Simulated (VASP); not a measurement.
CeCuSe3, 5 atoms in the cell. The structure is tetragonal, space group I4mm (No. 107). Conventional cell: a = 4.649 Å, b = 4.649 Å, c = 11.420 Å, α = 90.00°, β = 90.00°, γ = 90.00°. Ce (site symmetry 4mm) has 13 Se at 3.54 to 4.41 Å and 5 Cu at 3.54 to 4.40 Å and 4 Ce at 4.65 Å within 4.7 Å. Cu (site symmetry 4mm) has 5 Se at 2.61 to 2.80 Å within 3.4 Å. Se (site symmetry 2mm) has 6 Se at 2.79 to 3.29 Å and 2 Cu at 2.80 Å and 4 Ce at 3.68 to 3.69 Å within 3.7 Å. Se (site symmetry 4mm) has 1 Cu at 2.61 Å and 4 Se at 2.79 Å and 4 Ce at 3.54 Å within 3.6 Å. 

- Program: VASP 6.6.1
- Task: single point
- Functional: PBE
- Potentials or basis: VASP PAW PBE potentials, release 64 (Ce, Cu, Se)
- Cutoff: 520 eV
- k mesh: 6 × 6 × 6
- Occupations: methfessel-paxton, width 0.0893 eV
- Spin: no spin polarisation
- Dipole correction: no
- k mesh for the DOS: 9 × 9 × 9
- Occupations for the DOS: tetrahedron
- Further INCAR settings: ALGO = Normal; EDIFF = 1e-06; NBANDS = 28

Potentials or basis: VASP PAW PBE potentials, release 64 (Ce, Cu, Se).

Launch:

```sh
$ cat potpaw_PBE.64/Ce/POTCAR potpaw_PBE.64/Cu/POTCAR potpaw_PBE.64/Se/POTCAR > POTCAR
$ cp INCAR.step1 INCAR
$ cp KPOINTS.step1 KPOINTS
$ mpirun -np 1 vasp_std > vasp.out
$ cp INCAR.step2 INCAR
$ cp KPOINTS.step2 KPOINTS
$ mpirun -np 1 vasp_std > vasp.out
```

Hardware: 1 thread of Intel(R) Xeon(R) Processor (Emerald Rapids) (shared host).

Question: Estimate the wall time of this run.

Answer: Run time: 11 min on 1 thread of Intel(R) Xeon(R) Processor (Emerald Rapids) (shared host), peak memory 0.47 GiB. Counts: k points 75.
